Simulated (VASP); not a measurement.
# Be4ZnSe (F-43m) in VASP: notebook

The runs below take Be4ZnSe through relaxation of cell and atoms, with PBE.

Everything below comes from runs of VASP 6.6.1. Logs are shortened: lines on timing, memory, paths and dates and some standing lists are left out, and cuts for length are marked.

## Step 1: The cell of the first run

The structure is cubic, space group F-43m (No. 216). Conventional cell: a = 6.514 Å, b = 6.514 Å, c = 6.514 Å, α = 90.00°, β = 90.00°, γ = 90.00°. Be (site symmetry 3m) has 6 Be at 2.29 to 2.32 Å and 3 Zn at 2.70 Å and 3 Se at 2.70 Å within 3.0 Å. Zn (site symmetry -43m) has 12 Be at 2.70 Å and 4 Se at 2.82 Å within 3.6 Å. Se (site symmetry -43m) has 12 Be at 2.70 Å and 4 Zn at 2.82 Å within 3.6 Å.

The cell was generated, and may not be a known phase.

## Step 2: Relaxation of cell and atoms, PBE

INCAR reads:

```
SYSTEM = Be4ZnSe
ALGO = Normal ; EDIFF = 1E-7
EDIFFG = -0.08 ; ENCUT = 600
GGA = PE ; GGA_COMPAT = .False.
IBRION = 2 ; ISIF = 3
ISMEAR = 0 ; LASPH = .True.
LCHARG = .False. ; LREAL = .False.
LWAVE = .False. ; NELM = 120
NELMIN = 4 ; NSW = 36
PREC = Accurate ; SIGMA = 0.2
```

KPOINTS reads:

```
k-points
0
Gamma
  4 4 4
  0 0 0
```

POSCAR reads:

```
Be4ZnSe
1.0
    0.0000000000      3.2571649800      3.2571649800
    3.2571649800      0.0000000000      3.2571649800
    3.2571649800      3.2571649800      0.0000000000
Be Zn Se
4 1 1
Direct
    0.8769740200      0.3743419900      0.3743419900
    0.3743419900      0.3743419900      0.3743419900
    0.3743419900      0.8769740200      0.3743419900
    0.3743419900      0.3743419900      0.8769740200
    0.0000000000      0.0000000000      0.0000000000
    0.7500000000      0.7500000000      0.7500000000
```

Potentials or basis: VASP PAW PBE potentials, release 64 (Be, Zn, Se).

Command:

```
$ cat potpaw_PBE.64/Be/POTCAR potpaw_PBE.64/Zn/POTCAR potpaw_PBE.64/Se/POTCAR > POTCAR
$ mpirun -np 1 vasp_std > vasp.out
```

OUTCAR:

```text
SYSTEM = Be4ZnSe
   EDIFF = 1E-7
   EDIFFG = -0.08
   ENCUT = 600
   GGA = PE
   IBRION = 2
   ISIF = 3
   ISMEAR = 0
   LASPH = .True.
   LREAL = .False.
   NELM = 120
   NELMIN = 4
   NSW = 36
   PREC = Accurate

 ion  position               nearest neighbor table
   1  0.877  0.374  0.374-   2 2.29   3 2.29   4 2.29   3 2.32   4 2.32   2 2.32   5 2.70   5 2.70
                             5 2.70
   2  0.374  0.374  0.374-   1 2.29   3 2.29   4 2.29   1 2.32   3 2.32   4 2.32   5 2.70   5 2.70
                             5 2.70
   3  0.374  0.877  0.374-   1 2.29   2 2.29   4 2.29   1 2.32   4 2.32   2 2.32   5 2.70   5 2.70
                             5 2.70
   4  0.374  0.374  0.877-   1 2.29   2 2.29   3 2.29   3 2.32   1 2.32   2 2.32   5 2.70   5 2.70
                             5 2.70
   5  0.000  0.000  0.000-   4 2.70   3 2.70   1 2.70   2 2.70   2 2.70   2 2.70   1 2.70   1 2.70
                             4 2.70   3 2.70   3 2.70   4 2.70   6 2.82   6 2.82   6 2.82   6 2.82
   6  0.750  0.750  0.750-   5 2.82   5 2.82   5 2.82   5 2.82

  LATTYP: Found a face centered cubic cell.
 ALAT       =     6.5143299600

  Lattice vectors:

 A1 = (   0.0000000000,   3.2571649800,   3.2571649800)
 A2 = (   3.2571649800,   0.0000000000,   3.2571649800)
 A3 = (   3.2571649800,   3.2571649800,   0.0000000000)

Analysis of symmetry for initial positions (statically):
=====================================================================
 Subroutine PRICEL returns:
 Original cell was already a primitive cell.

 Routine SETGRP: Setting up the symmetry group for a
 face centered cubic supercell.

 Subroutine GETGRP returns: Found 24 space group operations
 (whereof 24 operations were pure point group operations)
 out of a pool of 48 trial point group operations.

The static configuration has the point symmetry T_d .

Analysis of symmetry for dynamics (positions and initial velocities):
=====================================================================
 Subroutine PRICEL returns:
 Original cell was already a primitive cell.

 Routine SETGRP: Setting up the symmetry group for a
 face centered cubic supercell.

 Subroutine GETGRP returns: Found 24 space group operations
 (whereof 24 operations were pure point group operations)
 out of a pool of 48 trial point group operations.

The dynamic configuration has the point symmetry T_d .

 Subroutine INISYM returns: Found 24 space group operations
 (whereof 24 operations are pure point group operations),
 and found     1 'primitive' translations

----------------------------------------------------------------------------------------

                                     Primitive cell
[... 76 lines left out ...]
   ISPIN  =      1    spin polarized calculation?
   LNONCOLLINEAR =      F non collinear calculations
   LSORBIT =      F    spin-orbit coupling
   LASPH  =      T    aspherical Exc in radial PAW
   ENCUT  =  600.0 eV  44.10 Ry    6.64 a.u.   9.20  9.20  9.20*2*pi/ulx,y,z
   NELM   =    120;   NELMIN=  4; NELMDL= -5     # of ELM steps
   EDIFF  = 0.1E-06   stopping-criterion for ELM
   LREAL  =      F    real-space projection
   EDIFFG = -.8E-01   stopping-criterion for IOM
   NSW    =     36    number of steps for IOM
   IBRION =      2    ionic relax: 0-MD 1-quasi-New 2-CG
   NFREE  =      1    steps in history (QN), initial steepest desc. (CG)
   ISIF   =      3    stress and relaxation
   ISYM   =      2    0-nonsym 1-usesym 2-fastsym
   POTIM  = 0.5000    time-step for ionic-motion
   TEBEG  =    0.0;   TEEND  =   0.0 temperature during run
   PSTRESS=    0.0 pullay stress
   NELECT =      26.0000    total number of electrons
   NUPDOWN=      -1.0000    fix difference up-down
   EMIN   =  10.00;   EMAX   =-10.00  energy-range for DOS
   EFERMI =   0.00;   METHOD = LEGACY
   ISMEAR =     0;   SIGMA  =   0.20  broadening in eV -4-tet -1-fermi 0-gaus
   EFERMI_NEDOS =   21; number of points for ismear=-14 and -15
   IALGO  =     38    algorithm
   IMIX   =      4    mixing-type and parameters
     AMIX     =   0.40;   BMIX     =  1.00
     AMIX_MAG =   1.60;   BMIX_MAG =  1.00
  volume/ion in A,a.u.               =      11.52        77.73
  Fermi-wavevector in a.u.,A,eV,Ry     =   1.181815  2.233307 19.003079  1.396687
  Thomas-Fermi vector in A             =   2.318081
   LORBIT       =      0    0 simple, 1 ext, 2 COOP (PROOUT), +10 PAW based schemes
   GGA     = PE    functional components
   LHFCALC =     F    Hartree Fock is set to
   AEXX    =    0.0000 exact exchange contribution
   IVDW    =     0    specifies the selected vdW correction
   LEPSILON=     F    determine dielectric tensor
   LRPA    =     F    only Hartree local field effects (RPA)
 conjugate gradient relaxation of ions
 non-spin polarized calculation
 Gauss-broadening in eV      SIGMA  =   0.20
  energy-cutoff  :      600.00
  volume of cell :       69.11
 maximum number of plane-waves:      2332
 NGX is ok and might be reduce to    40

--------------------------------------- Ionic step        1  -------------------------------------------

 number of electron      26.0000009 magnetization

 Free energy of the ion-electron system (eV)
  ---------------------------------------------------
  ext. energy  EPLUGINS =         0.00000000
  ---------------------------------------------------
  free energy    TOTEN  =       -17.35689107 eV

  energy without entropy =      -17.33515069  energy(sigma->0) =      -17.34602088

------------------------ aborting loop because EDIFF is reached ----------------------------------------

  FORCE on cell =-STRESS in cart. coord.  units (eV):
  Direction    XX          YY          ZZ          XY          YZ          ZX
  --------------------------------------------------------------------------------------
  -------------------------------------------------------------------------------------
  Total       -0.1237549     -0.1237549     -0.1237549      0.0000000      0.0000000     -0.0000000
  in kB       -2.8689550     -2.8689550     -2.8689550      0.0000000      0.0000000     -0.0000000
  external PRESSURE =      -2.8689550 kB  Pullay stress =       0.0000000 kB
[... 67 lines left out ...]
--------------------------------------- Ionic step        3  -------------------------------------------

 number of electron      26.0000009 magnetization

 Free energy of the ion-electron system (eV)
  ---------------------------------------------------
  ext. energy  EPLUGINS =         0.00000000
  ---------------------------------------------------
  free energy    TOTEN  =       -17.36705746 eV

  energy without entropy =      -17.34386923  energy(sigma->0) =      -17.35546334

 E-fermi :   6.4845     XC(G=0): -10.7900

 val. band max:        5.9570601915   @ k =   0.5000   0.2500   0.0000
 cond. band min:       6.6059940974   @ k =   0.5000   0.0000   0.0000
 fundamental gap:      0.6489339059
 Fermi energy:         6.4844986057

 k-point     1 :       0.0000    0.0000    0.0000
  band No.  band energies     occupation
      1      -9.2599      2.00000
      2      -1.6666      2.00000
      3      -1.6666      2.00000
      4      -1.6666      2.00000
      5      -1.4205      2.00000
      6      -1.4205      2.00000
[... 182 lines left out ...]
  FREE ENERGIE OF THE ION-ELECTRON SYSTEM (eV)
  ---------------------------------------------------
  free  energy   TOTEN  =       -17.3670574624 eV

  energy  without entropy=      -17.3438692273  energy(sigma->0) =      -17.35546334

 reached required accuracy - stopping structural energy minimisation
```

OSZICAR:

```text
N       E                     dE             d eps       ncg     rms          rms(c)
DAV:   1     0.117359470545E+03    0.11736E+03   -0.13124E+04   272   0.178E+03
DAV:   2    -0.706036755994E+01   -0.12442E+03   -0.12198E+03   273   0.316E+02
DAV:   3    -0.184497235425E+02   -0.11389E+02   -0.10912E+02   381   0.927E+01
[... 25 lines left out ...]
DAV:   3    -0.173670831512E+02    0.17246E-03   -0.62620E-04   357   0.370E-01    0.362E-02
DAV:   4    -0.173670592352E+02    0.23916E-04   -0.11220E-04   347   0.121E-01    0.135E-02
DAV:   5    -0.173670574641E+02    0.17710E-05   -0.11782E-05   392   0.382E-02    0.557E-03
DAV:   6    -0.173670575072E+02   -0.43100E-07   -0.26822E-06   291   0.169E-02    0.178E-03
DAV:   7    -0.173670574624E+02    0.44819E-07   -0.17057E-07   163   0.126E-02
   3 F= -.17367057E+02 E0= -.17355463E+02  d E =-.101664E-01
```

It took 56 s on 1 thread of Intel Xeon 8481C, shared host; peak memory 0.25 GiB.

Results:

```yaml
Free_energy: -17.3671 eV
Relaxed_volume: 11.46 Å³/atom
Relaxed_cell: a = 4.599 Å, b = 4.599 Å, c = 4.599 Å, α = 60.00°, β = 60.00°, γ = 60.00°
Space_group_after_relaxing_to_0.1_Å: F-43m (No. 216)
Energy_gained_by_relaxing: 1.7 meV/atom
Ionic_steps: 3
Pressure_after_relaxing: 0.3 GPa
Largest_force_after_relaxing: 0.005 eV/Å
Band_gap_on_the_k_mesh: zero (bands 13 and 14 overlap by 2.94 eV)
```

Forces on the atoms (eV/Å):
```
Be  -0.003  0.003  0.003
Be  -0.003 -0.003 -0.003
Be   0.003 -0.003  0.003
Be   0.003  0.003 -0.003
Zn   0.000  0.000  0.000
Se   0.000  0.000  0.000
```

The path:
| step | energy change (eV) | largest force (eV/Å) | pressure (GPa) | volume (Å³) |
| --- | --- | --- | --- | --- |
| 1 | 0.0000 | 0.2506 | -0.29 | 69.11 |
| 2 | -0.0087 | 0.1010 | 0.04 | 68.91 |
| 3 | -0.0102 | 0.0048 | 0.28 | 68.78 |

Final structure:
```yaml
crystal:
  lattice:
    - [0.00000, 3.25188, 3.25188]
    - [3.25188, 0.00000, 3.25188]
    - [3.25188, 3.25188, 0.00000]
  atoms:
    - { symbol: Be, position: [0.88222, 0.37259, 0.37259] }
    - { symbol: Be, position: [0.37259, 0.37259, 0.37259] }
    - { symbol: Be, position: [0.37259, 0.88222, 0.37259] }
    - { symbol: Be, position: [0.37259, 0.37259, 0.88222] }
    - { symbol: Zn, position: [0.00000, 0.00000, 0.00000] }
    - { symbol: Se, position: [0.75000, 0.75000, 0.75000] }
```

Levels at points of the mesh, in eV from the Fermi level:
| k point | band 11 | band 12 | band 13 | band 14 | band 15 | band 16 |
| --- | --- | --- | --- | --- | --- | --- |
| (0.00, 0.00, 0.00) | -3.68 | -1.92 | -1.92 | -1.92 | 0.40 | 0.40 |
| (0.50, 0.00, 0.00) | -3.86 | -2.15 | -2.15 | 0.12 | 2.27 | 2.27 |
| (0.50, 0.50, 0.00) | -4.88 | 0.49 | 1.02 | 1.93 | 1.93 | 2.89 |

Caveat: the k points lie up to 0.42 Å⁻¹ apart in the final cell, too coarse for converged energies and pressures of a metal.

## Step 3: Relaxation of cell and atoms, PBE

This run uses another cell than the first one, of 12.46 Å³/atom.

INCAR reads:

```
  PREC = Accurate
  ENCUT = 600
  EDIFF = 1E-7
  ISMEAR = 0
  SIGMA = 0.2
  LREAL = F
  LASPH = T
  NELM = 120
  ALGO = Normal
  ISIF = 3
  LWAVE = F
  LCHARG = F
  GGA = PE
  IBRION = 2
  NSW = 36
  EDIFFG = -0.08
  GGA_COMPAT = F
  NELMIN = 4
```

KPOINTS reads:

```
regular mesh
0
Gamma
  4 4 4
```

POSCAR reads:

```
Be4ZnSe
1.0
    0.0000000000      3.3438731200      3.3438731200
    3.3438731200      0.0000000000      3.3438731200
    3.3438731200      3.3438731200      0.0000000000
Be Zn Se
4 1 1
Direct
    0.3725144900      0.8758285000      0.8758285000
    0.8758285000      0.8758285000      0.3725144900
    0.8758285000      0.8758285000      0.8758285000
    0.8758285000      0.3725144900      0.8758285000
    0.2500000000      0.2500000000      0.2500000000
    0.5000000000      0.5000000000      0.5000000000
```

Potentials or basis: VASP PAW PBE potentials, release 64 (Be, Zn, Se).

Command:

```
$ cat potpaw_PBE.64/Be/POTCAR potpaw_PBE.64/Zn/POTCAR potpaw_PBE.64/Se/POTCAR > POTCAR
$ mpirun -np 1 vasp_std > vasp.out
```

Run time: 62 s. Hardware: 1 thread of Intel Xeon (Emerald Rapids), shared host; peak memory 0.25 GiB.

It converged, with:

```
Free energy                           : -17.3670 eV
Relaxed volume                        : 11.48 Å³/atom
Relaxed cell                          : a = 4.601 Å, b = 4.601 Å, c = 4.601 Å, α = 60.00°, β = 60.00°, γ = 60.00°
Space group after relaxing (to 0.1 Å) : F-43m (No. 216)
Energy gained by relaxing             : 22.7 meV/atom
Ionic steps                           : 3
Pressure after relaxing               : 0.1 GPa
Largest force after relaxing          : 0.072 eV/Å
Band gap on the k mesh                : zero (bands 13 and 14 overlap by 2.92 eV)
```

Forces on the atoms (eV/Å):
```
Be   0.041 -0.041 -0.041
Be  -0.041 -0.041  0.041
Be   0.041  0.041  0.041
Be  -0.041  0.041 -0.041
Zn   0.000  0.000  0.000
Se   0.000  0.000  0.000
```

The path:
```tsv
step	energy change (eV)	largest force (eV/Å)	pressure (GPa)	volume (Å³)
1	0.0000	0.2426	-6.56	74.78
2	-0.1351	0.0900	-0.60	69.39
3	-0.1363	0.0716	0.08	68.89
```

Final structure:
```
CELL_PARAMETERS angstrom
0.00000 3.25361 3.25361
3.25361 0.00000 3.25361
3.25361 3.25361 0.00000
ATOMIC_POSITIONS crystal
Be 0.36918 0.87694 0.87694
Be 0.87694 0.87694 0.36918
Be 0.87694 0.87694 0.87694
Be 0.87694 0.36918 0.87694
Zn 0.25000 0.25000 0.25000
Se 0.50000 0.50000 0.50000
```

Levels at points of the mesh, in eV from the Fermi level:
```tsv
k point	band 9	band 10	band 11	band 12	band 13	band 14	band 15	band 16	band 17
(0.00, 0.00, 0.00)	-4.81	-4.81	-3.70	-1.91	-1.91	-1.91	0.40	0.40	1.09
(0.50, 0.00, 0.00)	-5.54	-5.49	-3.83	-2.14	-2.14	0.11	2.26	2.26	3.02
(0.50, 0.50, 0.00)	-6.82	-6.06	-4.89	0.49	1.01	1.94	1.94	2.91	4.11
```

Caveat: the k points lie up to 0.42 Å⁻¹ apart in the final cell, too coarse for converged energies and pressures of a metal; the relaxation stopped at a loose force limit of 0.08 eV/Å, so its end isn't a converged minimum.

The gap in the log of VASP goes by the Fermi energy; the results here count the filled bands.